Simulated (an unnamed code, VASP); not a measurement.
# Two plane-wave programs on Bi2Te3

INCAR

```
ALGO = Normal ; EDIFF = 1E-6
ENCUT = 500 ; GGA = PS
GGA_COMPAT = F ; ISIF = 2
ISMEAR = 0 ; LASPH = T
LCHARG = F ; LREAL = F
LWAVE = F ; NBANDS = 85
NELM = 120 ; PREC = Accurate
SIGMA = 0.03
```

The input KPOINTS:

```
k-points
0
Gamma
  9 9 2
```

The input POSCAR:

```
Bi2Te3
1.0
   -4.3808388124      0.0000000000      0.0000000000
   -2.1904194062     -3.7939177014      0.0000000000
    0.0000000000      0.0000000000     30.3232969145
Bi Te
6 9
Direct
    0.6666666667      0.6666666667      0.7331583822
    1.0000000000      0.0000000000      0.3998250489
    0.3333333333      0.3333333333      0.0664917155
    0.6666666667      0.6666666667      0.9335082845
    1.0000000000      0.0000000000      0.6001749511
    0.3333333333      0.3333333333      0.2668416178
    0.6666666667      0.6666666667      0.3333333333
    0.0000000000      1.0000000000      0.0000000000
    0.3333333333      0.3333333333      0.6666666667
    0.6666666667      0.6666666667      0.5433396851
    1.0000000000      0.0000000000      0.2100063518
    0.3333333333      0.3333333333      0.8766730184
    0.6666666667      0.6666666667      0.1233269816
    1.0000000000      0.0000000000      0.7899936482
    0.3333333333      0.3333333333      0.4566603149
```

Input for the unnamed code:

```yaml
crystal:
  lattice:
    - [-4.3808388124, 0.0, 0.0]
    - [-2.1904194062, -3.7939177014, 0.0]
    - [0.0, 0.0, 30.3232969145]
  atoms:
    - { symbol: Bi, position: [0.6666666667, 0.6666666667, 0.7331583822] }
    - { symbol: Bi, position: [1.0, 0.0, 0.3998250489] }
    - { symbol: Bi, position: [0.3333333333, 0.3333333333, 0.0664917155] }
    - { symbol: Bi, position: [0.6666666667, 0.6666666667, 0.9335082845] }
    - { symbol: Bi, position: [1.0, 0.0, 0.6001749511] }
    - { symbol: Bi, position: [0.3333333333, 0.3333333333, 0.2668416178] }
    - { symbol: Te, position: [0.6666666667, 0.6666666667, 0.3333333333] }
    - { symbol: Te, position: [0.0, 1.0, 0.0] }
    - { symbol: Te, position: [0.3333333333, 0.3333333333, 0.6666666667] }
    - { symbol: Te, position: [0.6666666667, 0.6666666667, 0.5433396851] }
    - { symbol: Te, position: [1.0, 0.0, 0.2100063518] }
    - { symbol: Te, position: [0.3333333333, 0.3333333333, 0.8766730184] }
    - { symbol: Te, position: [0.6666666667, 0.6666666667, 0.1233269816] }
    - { symbol: Te, position: [1.0, 0.0, 0.7899936482] }
    - { symbol: Te, position: [0.3333333333, 0.3333333333, 0.4566603149] }
basis:
  ecutwfc: 420
kpoints:
  mp_grid: { grid: [9, 9, 2] }
hamiltonian:
  xc: pbesol
scf:
  occupations: { method: gaussian, width: 0.03 }
output:
  forces: true
  stress: true
  eigenvalues: true
  write_density: true
  write_potential: true
  elf: true
  volumetric_format: npy
```

Alike in both runs: task single point; functional PBEsol; k mesh 9 × 9 × 2; occupations gaussian, width 0.03 eV; no spin polarisation.

|  | VASP | unnamed code |
| --- | --- | --- |
| version | VASP 6.6.1 | unnamed code |
| potentials or method | VASP PAW PBE potentials, release 64 (Bi_d, Te) | scalar-relativistic, plane waves, PAW |
| plane-wave cutoff (eV) | 500 | 420 |
| valence electrons in the cell | 144 | 234 |

VASP gave:

```
gap on the k mesh at the Fermi level (eV) : 0.21
least direct gap on the mesh (eV)         : 0.21
pressure (GPa)                            : 0.0
rms of the force components (eV/Å)        : 0.007
```

Task: Which values does the unnamed code return?

Result: gap on the k mesh at the Fermi level (eV): 0.22; least direct gap on the mesh (eV): 0.22; pressure (GPa): 0.0; rms of the force components (eV/Å): 0.001.

VASP's potentials were made for PBE, not for PBEsol. Atom by atom the forces differ by 0.007 eV/Å (rms over components). The functional is the same, so the differences come from potentials, cutoffs and numerics. VASP's potentials hold 144 valence electrons a cell and the unnamed code's 234, so a difference there can come from the potentials and not from the codes.

Neither program's run includes spin-orbit coupling.

How long it took:

|  | unnamed code | VASP |
| --- | --- | --- |
| wall time | 69 s | not given |
| run on | 2 threads | 1 core |
| processor | Arm Neoverse V2 | Intel Xeon Platinum 8559C (Emerald Rapids) |
| launch command | `dft run input.yaml --threads 2 --pin off --max-ram 5120MiB --backend cpu --events-out ev --progress --plain --runs-dir out` | `mpirun -np 1 vasp_std > vasp.out` |

Each time is that of a single run on a host shared with other jobs, which can slow it. A run may also have computed things that aren't shown. The unnamed code was a development build.
